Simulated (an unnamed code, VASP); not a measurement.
# K2Hf3: VASP beside the unnamed code

```
K Hf
1.0
     4.08258    0.00000    0.00000
     0.00000    4.08258    0.00000
     0.00000    0.00000   11.52411
K Hf
2 3
Direct
  0.00000 0.00000 0.00000
  0.00000 0.00000 0.50000
  0.50000 0.50000 0.00000
  0.00000 0.50000 0.79213
  0.50000 0.00000 0.20787
```

Alike in both runs: functional PBE; k mesh 10 × 10 × 4; occupations gaussian, width 0.1 eV; no spin polarisation.

The unnamed code relaxed the structure, and its values are those at the end. VASP's run is a single point on that final structure, the one shown.

|  | VASP | unnamed code |
| --- | --- | --- |
| version | VASP 6.6.1 | unnamed code |
| potentials or method | VASP PAW PBE potentials, release 64 (K_sv, Hf_pv) | scalar-relativistic, plane waves, PAW |
| plane-wave cutoff (eV) | 520 | 420 |
| valence electrons in the cell | 48 | 96 |

The unnamed code gave:

- gap on the k mesh at the Fermi level (eV): none
- pressure (GPa): 0.0
- rms of the force components (eV/Å): 0.001

Q: Which values does VASP return?

A: gap on the k mesh at the Fermi level (eV): none; pressure (GPa): -0.1; rms of the force components (eV/Å): 0.011.

A gap of «none» marks a metal or a gap that the smearing closes. The functional is the same, so the differences come from potentials, cutoffs and numerics. VASP's potentials hold 48 valence electrons a cell and the unnamed code's 96, so a difference there can come from the potentials and not from the codes.

Spin-orbit coupling is off throughout.

Time and hardware:

- unnamed code: 14 min of wall time on 1 thread of an Intel Xeon at 2.5 GHz (Skylake/Cascade Lake), started by `dft run input.yaml --threads 1 --pin off --max-ram 2560MiB --backend cpu --events-out ev --progress --plain --runs-dir out`.

Each time is that of a single run on a shared host, so it is rough. The unnamed code's time covers its whole relaxation, of 6 steps. The unnamed code was a development build.
